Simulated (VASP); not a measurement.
# WSe2 (P6_3/mmc) in VASP: single point with PBE+D3(BJ)

Aim: the single point of WSe2 with PBE+D3(BJ).

Everything below comes from runs of VASP 6.6.1. Logs are shortened: lines on timing, memory, paths and dates and some standing lists are left out, and cuts for length are marked.

**What was measured.**

“Time-resolved XUV ARPES with tunable 24–33 eV laser pulses at 30 meV resolution”, 2019, pmc:6684652 reports, for a bulk crystal of WSe2: band gap 1.3 eV (indirect).

The runs below are set against these values where they give the same quantity.

## Step 1: The cell of the first run

It takes space group P6_3/mmc (No. 194, hexagonal). Conventional cell: a = 3.279 Å, b = 3.279 Å, c = 12.781 Å, α = 90.00°, β = 90.00°, γ = 120.00°. Within 3.3 Å of W (site symmetry -6m2) lie 6 Se at 2.53 Å and 6 W at 3.28 Å. Within 3.4 Å of Se (site symmetry 3m) lie 3 W at 2.53 Å and 7 Se at 3.28 to 3.37 Å.

## Step 2: Single point, PBE+D3(BJ)

File INCAR:

```
PREC = Accurate ; ENCUT = 500
EDIFF = 1E-6 ; ISMEAR = 0
SIGMA = 0.02 ; LREAL = False
LASPH = True ; NELM = 120
ALGO = Normal ; ISIF = 2
LWAVE = False ; LCHARG = False
GGA = PE ; IVDW = 12
NBANDS = 35 ; GGA_COMPAT = False
```

File KPOINTS:

```
regular mesh
0
Gamma
  9 9 2
```

File POSCAR:

```
WSe2
1.0
    3.2794560268      0.0000000000      0.0000000000
   -1.6397280134      2.8400922298      0.0000000000
    0.0000000000      0.0000000000     12.7808591760
W Se
2 4
Direct
    0.3333333333      0.6666666667      0.2500000000
    0.6666666667      0.3333333333      0.7500000000
    0.3333333333      0.6666666667      0.6181805439
    0.6666666667      0.3333333333      0.1181805439
    0.3333333333      0.6666666667      0.8818194561
    0.6666666667      0.3333333333      0.3818194561
```

Potentials or basis: VASP PAW PBE potentials, release 64 (W_sv, Se).

Run with:

```console
$ cat potpaw_PBE.64/W_sv/POTCAR potpaw_PBE.64/Se/POTCAR > POTCAR
$ mpirun -np 1 vasp_std > vasp.out
```

OUTCAR:

```text
PREC = Accurate
   ENCUT = 500
   EDIFF = 1E-6
   ISMEAR = 0
   LREAL = False
   LASPH = True
   NELM = 120
   ISIF = 2
   GGA = PE
   IVDW = 12
 IVDW          = 12

 ion  position               nearest neighbor table
   1  0.333  0.667  0.250-   4 2.53   6 2.53   4 2.53   6 2.53   4 2.53   6 2.53
   2  0.667  0.333  0.750-   3 2.53   5 2.53   3 2.53   5 2.53   3 2.53   5 2.53
   3  0.333  0.667  0.618-   2 2.53   2 2.53   2 2.53
   4  0.667  0.333  0.118-   1 2.53   1 2.53   1 2.53
   5  0.333  0.667  0.882-   2 2.53   2 2.53   2 2.53
   6  0.667  0.333  0.382-   1 2.53   1 2.53   1 2.53

  LATTYP: Found a hexagonal cell.
 ALAT       =     3.2794560268
 C/A-ratio  =     3.8972497486

  Lattice vectors:

 A1 = (   3.2794560268,   0.0000000000,   0.0000000000)
 A2 = (  -1.6397280134,   2.8400922298,   0.0000000000)
 A3 = (   0.0000000000,   0.0000000000,  12.7808591760)

Analysis of symmetry for initial positions (statically):
=====================================================================
 Subroutine PRICEL returns:
 Original cell was already a primitive cell.

 Routine SETGRP: Setting up the symmetry group for a
 hexagonal supercell.

 Subroutine GETGRP returns: Found 24 space group operations
 (whereof 12 operations were pure point group operations)
 out of a pool of 24 trial point group operations.

The static configuration has the point symmetry D_3d.
 The point group associated with its full space group is D_6h.

Analysis of symmetry for dynamics (positions and initial velocities):
=====================================================================
 Subroutine PRICEL returns:
 Original cell was already a primitive cell.

 Routine SETGRP: Setting up the symmetry group for a
 hexagonal supercell.

 Subroutine GETGRP returns: Found 24 space group operations
 (whereof 12 operations were pure point group operations)
 out of a pool of 24 trial point group operations.

The dynamic configuration has the point symmetry D_3d.
 The point group associated with its full space group is D_6h.

 Subroutine INISYM returns: Found 24 space group operations
 (whereof 12 operations are pure point group operations),
 and found     1 'primitive' translations

----------------------------------------------------------------------------------------

                                     Primitive cell

  volume of cell :     119.0404

  direct lattice vectors                    reciprocal lattice vectors
     3.279456027  0.000000000  0.000000000     0.304928620  0.176050621  0.000000000
    -1.639728013  2.840092230  0.000000000     0.000000000  0.352101241  0.000000000
     0.000000000  0.000000000 12.780859176     0.000000000  0.000000000  0.078242001

  length of vectors
     3.279456027  3.279456027 12.780859176     0.352101241  0.352101241  0.078242001

  position of ions in fractional coordinates (direct lattice)
     0.333333333  0.666666667  0.250000000
     0.666666667  0.333333333  0.750000000
     0.333333333  0.666666667  0.618180544
     0.666666667  0.333333333  0.118180544
     0.333333333  0.666666667  0.881819456
     0.666666667  0.333333333  0.381819456

  ion indices of the primitive-cell ions
   primitive index   ion index
                 1           1
                 2           2
                 3           3
                 4           4
                 5           5
                 6           6

----------------------------------------------------------------------------------------

 KPOINTS: regular mesh

Automatic generation of k-mesh.
 Grid dimensions read from file:
 generate k-points for:    9    9    2

 Generating k-lattice:

  Cartesian coordinates                     Fractional coordinates (reciprocal lattice)
     0.033880958  0.019561180  0.000000000     0.111111111  0.000000000  0.000000000
     0.000000000  0.039122360  0.000000000     0.000000000  0.111111111  0.000000000
     0.000000000  0.000000000  0.039121001     0.000000000  0.000000000  0.500000000

  Length of vectors
     0.039122360  0.039122360  0.039121001

  Shift w.r.t. Gamma in fractional coordinates (k-lattice)
     0.000000000  0.000000000  0.000000000

 Subroutine IBZKPT returns following result:
 ===========================================

 Found     24 irreducible k-points:

 Following reciprocal coordinates:
            Coordinates               Weight
  0.000000  0.000000  0.000000      1.000000
  0.111111 -0.000000  0.000000      6.000000
  0.222222 -0.000000  0.000000      6.000000
  0.333333  0.000000  0.000000      6.000000
  0.444444 -0.000000  0.000000      6.000000
  0.111111  0.111111  0.000000      6.000000
[... 16 lines left out ...]
  0.333333  0.222222  0.500000     12.000000
  0.333333  0.333333  0.500000      2.000000
   k-points           NKPTS =     24   k-points in BZ     NKDIM =     24   number of bands    NBANDS=     35
   number of dos      NEDOS =    301   number of ions     NIONS =      6
   total plane-waves  NPLWV =  55296
   dimension x,y,z NGX =    24 NGY =   24 NGZ =   96
   dimension x,y,z NGXF=    48 NGYF=   48 NGZF=  192
   ions per type =               2   4
   NGX,Y,Z   is equivalent  to a cutoff of  12.17, 12.17, 12.49 a.u.
   NGXF,Y,Z  is equivalent  to a cutoff of  24.33, 24.33, 24.97 a.u.
 SYSTEM =  unknown system
   PREC   = accura    normal or accurate (medium, high low for compatibility)
   ISTART =      0    job   : 0-new  1-cont  2-samecut
   ICHARG =      2    charge: 1-file 2-atom 10-const
   ISPIN  =      1    spin polarized calculation?
   LNONCOLLINEAR =      F non collinear calculations
   LSORBIT =      F    spin-orbit coupling
   LASPH  =      T    aspherical Exc in radial PAW
   ENCUT  =  500.0 eV  36.75 Ry    6.06 a.u.   5.98  5.98 23.30*2*pi/ulx,y,z
   NELM   =    120;   NELMIN=  2; NELMDL= -5     # of ELM steps
   EDIFF  = 0.1E-05   stopping-criterion for ELM
   LREAL  =      F    real-space projection
   EDIFFG = 0.1E-04   stopping-criterion for IOM
   NSW    =      0    number of steps for IOM
   IBRION =     -1    ionic relax: 0-MD 1-quasi-New 2-CG
   NFREE  =      0    steps in history (QN), initial steepest desc. (CG)
   ISIF   =      2    stress and relaxation
   ISYM   =      2    0-nonsym 1-usesym 2-fastsym
   POTIM  = 0.5000    time-step for ionic-motion
   TEBEG  =    0.0;   TEEND  =   0.0 temperature during run
   PSTRESS=    0.0 pullay stress
   NELECT =      52.0000    total number of electrons
   NUPDOWN=      -1.0000    fix difference up-down
   EMIN   =  10.00;   EMAX   =-10.00  energy-range for DOS
   EFERMI =   0.00;   METHOD = LEGACY
   ISMEAR =     0;   SIGMA  =   0.02  broadening in eV -4-tet -1-fermi 0-gaus
   EFERMI_NEDOS =   21; number of points for ismear=-14 and -15
   IALGO  =     38    algorithm
   IMIX   =      4    mixing-type and parameters
     AMIX     =   0.40;   BMIX     =  1.00
     AMIX_MAG =   1.60;   BMIX_MAG =  1.00
  volume/ion in A,a.u.               =      19.84       133.89
  Fermi-wavevector in a.u.,A,eV,Ry     =   1.242161  2.347344 20.993295  1.542964
  Thomas-Fermi vector in A             =   2.376527
   LORBIT       =      0    0 simple, 1 ext, 2 COOP (PROOUT), +10 PAW based schemes
   GGA     = PE    functional components
   LHFCALC =     F    Hartree Fock is set to
   AEXX    =    0.0000 exact exchange contribution
   IVDW    =    12    specifies the selected vdW correction
   LEPSILON=     F    determine dielectric tensor
   LRPA    =     F    only Hartree local field effects (RPA)
 non-spin polarized calculation
 Gauss-broadening in eV      SIGMA  =   0.02
  energy-cutoff  :      500.00
  volume of cell :      119.04
 maximum number of plane-waves:      3066
 NGX is ok and might be reduce to    24

 number of electron      51.9999988 magnetization

 Free energy of the ion-electron system (eV)
  ---------------------------------------------------
  ext. energy  EPLUGINS =         0.00000000
  ---------------------------------------------------
  free energy    TOTEN  =       -43.07626228 eV

  energy without entropy =      -43.07626228  energy(sigma->0) =      -43.07626228

 E-fermi :   6.7126     XC(G=0): -10.9008

 val. band max:        6.5302783710   @ k =   0.0000   0.0000   0.0000
 cond. band min:       7.5192714072   @ k =   0.2222   0.1111   0.0000
 fundamental gap:      0.9889930361
 Fermi energy:         6.7126230334

 k-point     1 :       0.0000    0.0000    0.0000
  band No.  band energies     occupation
      1     -67.8155      2.00000
      2     -67.8154      2.00000
      3     -32.0658      2.00000
      4     -32.0658      2.00000
      5     -31.9288      2.00000
      6     -31.9288      2.00000
[... 27 lines left out ...]
     34       9.4685      0.00000
     35      11.0813      0.00000

 k-point     2 :       0.1111   -0.0000    0.0000
  band No.  band energies     occupation
      1     -67.8142      2.00000
      2     -67.8142      2.00000
      3     -32.0604      2.00000
      4     -32.0604      2.00000
      5     -31.9572      2.00000
      6     -31.9572      2.00000
[... 27 lines left out ...]
     34       9.5686      0.00000
     35      12.0368      0.00000

 k-point     3 :       0.2222   -0.0000    0.0000
  band No.  band energies     occupation
      1     -67.8110      2.00000
      2     -67.8110      2.00000
      3     -32.0467      2.00000
      4     -32.0467      2.00000
      5     -32.0285      2.00000
      6     -32.0285      2.00000
[... 27 lines left out ...]
     34      10.2121      0.00000
     35      12.8768      0.00000
[... 723 lines left out ...]
 k-point    23 :       0.3333    0.2222    0.5000
  band No.  band energies     occupation
      1     -67.8040      2.00000
      2     -67.8040      2.00000
      3     -32.1316      2.00000
      4     -32.1316      2.00000
      5     -32.0413      2.00000
      6     -32.0413      2.00000
[... 27 lines left out ...]
     34      10.7677      0.00000
     35      12.1955      0.00000

 k-point    24 :       0.3333    0.3333    0.5000
  band No.  band energies     occupation
      1     -67.8034      2.00000
      2     -67.8034      2.00000
      3     -32.1071      2.00000
      4     -32.1071      2.00000
      5     -32.0832      2.00000
      6     -32.0832      2.00000
[... 27 lines left out ...]
     34      10.8492      0.00000
     35      12.7497      0.00000

------------------------ aborting loop because EDIFF is reached ----------------------------------------

 Edisp (eV)   -2.85393

 E8    (eV) :    -1.2730

  FORCE on cell =-STRESS in cart. coord.  units (eV):
  Direction    XX          YY          ZZ          XY          YZ          ZX
  --------------------------------------------------------------------------------------
  -------------------------------------------------------------------------------------
  Total       0.15689     0.15689     0.24681    -0.00000     0.00000    -0.00000
  in kB       2.11163     2.11163     3.32189    -0.00000     0.00000    -0.00000
  external pressure =        2.52 kB  Pullay stress =        0.00 kB

 VOLUME and BASIS-vectors are now :
 -----------------------------------------------------------------------------
  energy-cutoff  :      500.00
  volume of cell :      119.04
      direct lattice vectors                 reciprocal lattice vectors
     3.279456027  0.000000000  0.000000000     0.304928620  0.176050621  0.000000000
    -1.639728013  2.840092230  0.000000000     0.000000000  0.352101241  0.000000000
     0.000000000  0.000000000 12.780859176     0.000000000  0.000000000  0.078242001

 POSITION                                       TOTAL-FORCE (eV/Angst)
 -----------------------------------------------------------------------------------
     -0.00000      1.89339      3.19521        -0.000000     -0.000000     -0.000000
      1.63973      0.94670      9.58564         0.000000      0.000000     -0.000000
     -0.00000      1.89339      7.90088         0.000000     -0.000000     -0.035271
      1.63973      0.94670      1.51045        -0.000000      0.000000     -0.035271
     -0.00000      1.89339     11.27041         0.000000     -0.000000      0.035271
      1.63973      0.94670      4.87998        -0.000000      0.000000      0.035271
 -----------------------------------------------------------------------------------
    total drift:                                0.000000     -0.000000      0.000000

  FREE ENERGIE OF THE ION-ELECTRON SYSTEM (eV)
  ---------------------------------------------------
  free  energy   TOTEN  =       -45.9301933850 eV

  energy  without entropy=      -45.9301933850  energy(sigma->0) =      -45.93019338
```

Wall time 89 s (1 thread of Intel Xeon (Emerald Rapids), shared host); peak memory 0.27 GiB.

What came out:

| Property | Result |
| --- | --- |
| Free energy | -45.9302 eV |
| Pressure | 0.3 GPa |
| Largest force | 0.035 eV/Å |
| Band gap on the k mesh | 0.99 eV (least direct gap 1.56 eV) |
| Dispersion energy per atom | -0.476 eV |

Forces in eV/Å, atoms in the order of the input:
```
W    0.000  0.000  0.000
W    0.000  0.000  0.000
Se   0.000  0.000 -0.035
Se   0.000  0.000 -0.035
Se   0.000  0.000  0.035
Se   0.000  0.000  0.035
```

Caveat: spin-orbit coupling is left out, which moves the levels of the heavy elements.

## Step 3: Against experiment

Step 2. Measured gap of WSe2: 1.3 eV (indirect; “Time-resolved XUV ARPES with tunable 24–33 eV laser pulses at 30 meV resolution”, 2019, pmc:6684652). This calculation gives 0.99 eV (-0.31 eV). Spin-orbit coupling on Se, W is left out. The value is that of PBE+D3(BJ) on a finite k mesh, which can miss the band edges, without temperature or zero-point motion. Semilocal functionals fall short of measured gaps as a rule.
